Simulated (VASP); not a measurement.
# Mg (Fm-3m) in VASP: further runs

Runs on Mg. Level: PBE. Tasks: electric field gradients.

All numbers are computed with VASP 6.6.1; they aren't measurements. Logs are shortened: lines on timing, memory, paths and dates and some standing lists are left out, and cuts for length are marked.

### Step 1. The cell of the first run

It takes space group Fm-3m (No. 225, cubic). The conventional cell has a = 4.611 Å, b = 4.611 Å, c = 4.611 Å, α = 90.00°, β = 90.00°, γ = 90.00°. Within 4.3 Å of Mg (site symmetry m-3m) lie 12 Mg at 3.26 Å.

### Step 2. Electric field gradients, PBE (volume scaled by 1.06)

The input, INCAR:

```
ALGO = Normal
EDIFF = 1E-8
ENCUT = 520
GGA = PE
ISIF = 2
ISMEAR = -1
LASPH = True
LCHARG = False
LEFG = True
LREAL = False
LWAVE = False
NBANDS = 7
NELM = 80
PREC = Accurate
SIGMA = 0.08
```

The input, KPOINTS:

```
k-points
0
Gamma
  13 13 13
```

The input, POSCAR:

```
Mg
1.0
    0.0000000000      2.3055459517      2.3055459517
    2.3055459517      0.0000000000      2.3055459517
    2.3055459517      2.3055459517      0.0000000000
Mg
1
Direct
    0.0000000000      0.0000000000      0.0000000000
```

Potentials or basis: VASP PAW PBE potentials, release 64 (Mg).

On the command line:

```console
$ cat potpaw_PBE.64/Mg/POTCAR > POTCAR
$ mpirun -np 1 vasp_std > vasp.out
```

OUTCAR:

```text
EDIFF = 1E-8
   ENCUT = 520
   GGA = PE
   ISIF = 2
   ISMEAR = -1
   LASPH = True
   LREAL = False
   NELM = 80
   PREC = Accurate

 ion  position               nearest neighbor table
   1  0.000  0.000  0.000-

  LATTYP: Found a face centered cubic cell.
 ALAT       =     4.6110919034

  Lattice vectors:

 A1 = (   0.0000000000,   2.3055459517,   2.3055459517)
 A2 = (   2.3055459517,   0.0000000000,   2.3055459517)
 A3 = (   2.3055459517,   2.3055459517,   0.0000000000)

Analysis of symmetry for initial positions (statically):
=====================================================================
 Subroutine PRICEL returns:
 Original cell was already a primitive cell.

 Routine SETGRP: Setting up the symmetry group for a
 face centered cubic supercell.

 Subroutine GETGRP returns: Found 48 space group operations
 (whereof 48 operations were pure point group operations)
 out of a pool of 48 trial point group operations.

The static configuration has the point symmetry O_h .

Analysis of symmetry for dynamics (positions and initial velocities):
=====================================================================
 Subroutine PRICEL returns:
 Original cell was already a primitive cell.

 Routine SETGRP: Setting up the symmetry group for a
 face centered cubic supercell.

 Subroutine GETGRP returns: Found 48 space group operations
 (whereof 48 operations were pure point group operations)
 out of a pool of 48 trial point group operations.

The dynamic configuration has the point symmetry O_h .

 Subroutine INISYM returns: Found 48 space group operations
 (whereof 48 operations are pure point group operations),
 and found     1 'primitive' translations

----------------------------------------------------------------------------------------

                                     Primitive cell

  volume of cell :      24.5105

  direct lattice vectors                    reciprocal lattice vectors
     0.000000000  2.305545952  2.305545952    -0.216868373  0.216868373  0.216868373
     2.305545952  0.000000000  2.305545952     0.216868373 -0.216868373  0.216868373
     2.305545952  2.305545952  0.000000000     0.216868373  0.216868373 -0.216868373

  length of vectors
     3.260534354  3.260534354  3.260534354     0.375627041  0.375627041  0.375627041

  position of ions in fractional coordinates (direct lattice)
     0.000000000  0.000000000  0.000000000

  ion indices of the primitive-cell ions
   primitive index   ion index
                 1           1

----------------------------------------------------------------------------------------

 KPOINTS: k-points

Automatic generation of k-mesh.
 Grid dimensions read from file:
 generate k-points for:   13   13   13

 Generating k-lattice:

  Cartesian coordinates                     Fractional coordinates (reciprocal lattice)
    -0.016682183  0.016682183  0.016682183     0.076923077  0.000000000  0.000000000
     0.016682183 -0.016682183  0.016682183     0.000000000  0.076923077  0.000000000
     0.016682183  0.016682183 -0.016682183     0.000000000  0.000000000  0.076923077

  Length of vectors
     0.028894388  0.028894388  0.028894388

  Shift w.r.t. Gamma in fractional coordinates (k-lattice)
     0.000000000  0.000000000  0.000000000

 Subroutine IBZKPT returns following result:
 ===========================================

 Found     84 irreducible k-points:

 Following reciprocal coordinates:
            Coordinates               Weight
  0.000000  0.000000  0.000000      1.000000
  0.076923  0.000000  0.000000      8.000000
  0.153846  0.000000  0.000000      8.000000
  0.230769  0.000000  0.000000      8.000000
  0.307692  0.000000  0.000000      8.000000
  0.384615  0.000000  0.000000      8.000000
[... 16 lines left out ...]
  0.384615  0.153846  0.000000     24.000000
  0.461538  0.153846  0.000000     24.000000
 [... further k-points ...]
   k-points           NKPTS =     84   k-points in BZ     NKDIM =     84   number of bands    NBANDS=      7
   number of dos      NEDOS =    301   number of ions     NIONS =      1
   total plane-waves  NPLWV =  13824
   dimension x,y,z NGX =    24 NGY =   24 NGZ =   24
   dimension x,y,z NGXF=    48 NGYF=   48 NGZF=   48
   ions per type =               1
   NGX,Y,Z   is equivalent  to a cutoff of  12.24, 12.24, 12.24 a.u.
   NGXF,Y,Z  is equivalent  to a cutoff of  24.47, 24.47, 24.47 a.u.
 SYSTEM =  unknown system
   PREC   = accura    normal or accurate (medium, high low for compatibility)
   ISTART =      0    job   : 0-new  1-cont  2-samecut
   ICHARG =      2    charge: 1-file 2-atom 10-const
   ISPIN  =      1    spin polarized calculation?
   LNONCOLLINEAR =      F non collinear calculations
   LSORBIT =      F    spin-orbit coupling
   LASPH  =      T    aspherical Exc in radial PAW
   ENCUT  =  520.0 eV  38.22 Ry    6.18 a.u.   6.06  6.06  6.06*2*pi/ulx,y,z
   NELM   =     80;   NELMIN=  2; NELMDL= -5     # of ELM steps
   EDIFF  = 0.1E-07   stopping-criterion for ELM
   LREAL  =      F    real-space projection
   EDIFFG = 0.1E-06   stopping-criterion for IOM
   NSW    =      0    number of steps for IOM
   IBRION =     -1    ionic relax: 0-MD 1-quasi-New 2-CG
   NFREE  =      0    steps in history (QN), initial steepest desc. (CG)
   ISIF   =      2    stress and relaxation
   ISYM   =      2    0-nonsym 1-usesym 2-fastsym
   POTIM  = 0.5000    time-step for ionic-motion
   TEBEG  =    0.0;   TEEND  =   0.0 temperature during run
   PSTRESS=    0.0 pullay stress
   NELECT =       2.0000    total number of electrons
   NUPDOWN=      -1.0000    fix difference up-down
   EMIN   =  10.00;   EMAX   =-10.00  energy-range for DOS
   EFERMI =   0.00;   METHOD = LEGACY
   ISMEAR =    -1;   SIGMA  =   0.08  broadening in eV -4-tet -1-fermi 0-gaus
   EFERMI_NEDOS =   21; number of points for ismear=-14 and -15
   IALGO  =     38    algorithm
   IMIX   =      4    mixing-type and parameters
     AMIX     =   0.40;   BMIX     =  1.00
     AMIX_MAG =   1.60;   BMIX_MAG =  1.00
  volume/ion in A,a.u.               =      24.51       165.40
  Fermi-wavevector in a.u.,A,eV,Ry     =   0.710070  1.341837  6.860046  0.504199
  Thomas-Fermi vector in A             =   1.796819
   LORBIT       =      0    0 simple, 1 ext, 2 COOP (PROOUT), +10 PAW based schemes
   GGA     = PE    functional components
   LHFCALC =     F    Hartree Fock is set to
   AEXX    =    0.0000 exact exchange contribution
   IVDW    =     0    specifies the selected vdW correction
   LEPSILON=     F    determine dielectric tensor
   LRPA    =     F    only Hartree local field effects (RPA)
 non-spin polarized calculation
  energy-cutoff  :      520.00
  volume of cell :       24.51
 maximum number of plane-waves:       670
   NGX = 13   NGY = 13   NGZ = 13

 number of electron       2.0000000 magnetization

 Free energy of the ion-electron system (eV)
  ---------------------------------------------------
  ext. energy  EPLUGINS =         0.00000000
  ---------------------------------------------------
  free energy    TOTEN  =        -1.48915480 eV

  energy without entropy =       -1.47943571  energy(sigma->0) =       -1.48429526

 E-fermi :   2.2985     XC(G=0):  -8.2914

 val. band max:        2.2827209919   @ k =  -0.3077   0.3846   0.0769
 cond. band min:       2.3414509609   @ k =   0.4615   0.0769   0.0000
 fundamental gap:      0.0587299690
 Fermi energy:         2.2985430117

 k-point     1 :       0.0000    0.0000    0.0000
  band No.  band energies     occupation
      1      -4.3540      2.00000
      2      14.2495      0.00000
      3      14.2495      0.00000
      4      14.2495      0.00000
      5      15.8437      0.00000
      6      15.8437      0.00000
      7      15.8437      0.00000

 k-point     2 :       0.0769    0.0000    0.0000
  band No.  band energies     occupation
      1      -4.2281      2.00000
      2      12.4087      0.00000
      3      13.9261      0.00000
      4      13.9261      0.00000
      5      15.9449      0.00000
      6      16.3798      0.00000
      7      16.3798      0.00000
[... 201 lines left out ...]
 k-point    23 :       0.3846    0.1538    0.0000
  band No.  band energies     occupation
      1      -1.5781      2.00000
      2       5.1421      0.00000
      3      10.6740      0.00000
      4      10.8274      0.00000
      5      12.0530      0.00000
      6      17.3681      0.00000
      7      17.8926      0.00000

 k-point    24 :       0.4615    0.1538    0.0000
  band No.  band energies     occupation
      1      -0.4008      2.00000
      2       3.2417      0.00002
      3       9.8662      0.00000
      4      10.9386      0.00000
      5      12.1527      0.00000
      6      17.0868      0.00000
      7      18.6957      0.00000

 [... further k-points ...]

------------------------ aborting loop because EDIFF is reached ----------------------------------------

  FORCE on cell =-STRESS in cart. coord.  units (eV):
  Direction    XX          YY          ZZ          XY          YZ          ZX
  --------------------------------------------------------------------------------------
  -------------------------------------------------------------------------------------
  Total       -0.2948942     -0.2948942     -0.2948942      0.0000000     -0.0000000      0.0000000
  in kB      -19.2763787    -19.2763787    -19.2763787      0.0000000     -0.0000000      0.0000000
  external PRESSURE =     -19.2763787 kB  Pullay stress =       0.0000000 kB

 VOLUME and BASIS-vectors are now :
 -----------------------------------------------------------------------------
  energy-cutoff  :      520.00
  volume of cell :       24.51
      direct lattice vectors                 reciprocal lattice vectors
     0.000000000  2.305545952  2.305545952    -0.216868373  0.216868373  0.216868373
     2.305545952  0.000000000  2.305545952     0.216868373 -0.216868373  0.216868373
     2.305545952  2.305545952  0.000000000     0.216868373  0.216868373 -0.216868373

 POSITION                                       TOTAL-FORCE (eV/Angst)
 -----------------------------------------------------------------------------------
      0.00000      0.00000      0.00000         0.000000      0.000000     -0.000000
 -----------------------------------------------------------------------------------
    total drift:                                0.000000     -0.000000     -0.000000

  FREE ENERGIE OF THE ION-ELECTRON SYSTEM (eV)
  ---------------------------------------------------
  free  energy   TOTEN  =        -1.4891548009 eV

  energy  without entropy=       -1.4794357104  energy(sigma->0) =       -1.48429526

 Electric field gradients (V/A^2)
---------------------------------------------------------------------
 ion       V_xx      V_yy      V_zz      V_xy      V_xz      V_yz
---------------------------------------------------------------------
   1       0.000    -0.000    -0.000    -0.000    -0.000    -0.000
---------------------------------------------------------------------

 Electric field gradients after diagonalization (V/A^2)
 (convention: |V_zz| > |V_xx| > |V_yy|)
----------------------------------------------------------------------
 ion       V_xx      V_yy      V_zz     asymmetry (V_yy - V_xx)/ V_zz
----------------------------------------------------------------------
   1       0.000     0.000    -0.000       0.000
----------------------------------------------------------------------

           NMR quadrupolar parameters

 Cq : quadrupolar parameter    Cq=e*Q*V_zz/h
 eta: asymmetry parameters     (V_yy - V_xx)/ V_zz
 Q  : nuclear electric quadrupole moment in mb (millibarn)
----------------------------------------------------------------------
 ion       Cq(MHz)       eta       Q (mb)
----------------------------------------------------------------------
   1      -0.000       0.000       1.000
----------------------------------------------------------------------
```

It took 7.7 s on 1 thread of Intel Xeon Platinum 8375C at 2.90GHz (Ice Lake), shared host; peak memory 0.14 GiB.

Results:

| Property | Result |
| --- | --- |
| Free energy | -1.4892 eV |
| Pressure | -1.9 GPa |
| Band gap on the k mesh | zero (band 1 reaches 3.08 eV, above the bottom of band 2 at 1.26 eV) |

Levels at points of the mesh, in eV from the Fermi level:
```tsv
k point	band 1	band 2	band 3	band 4
(0.00, 0.00, 0.00)	-6.65	11.95	11.95	11.95
```

Caveat: without QUAD_EFG the Cq values of the log hold for a quadrupole moment of 1 mb, not for the nuclei.

(Continued in part 2 of 2.)
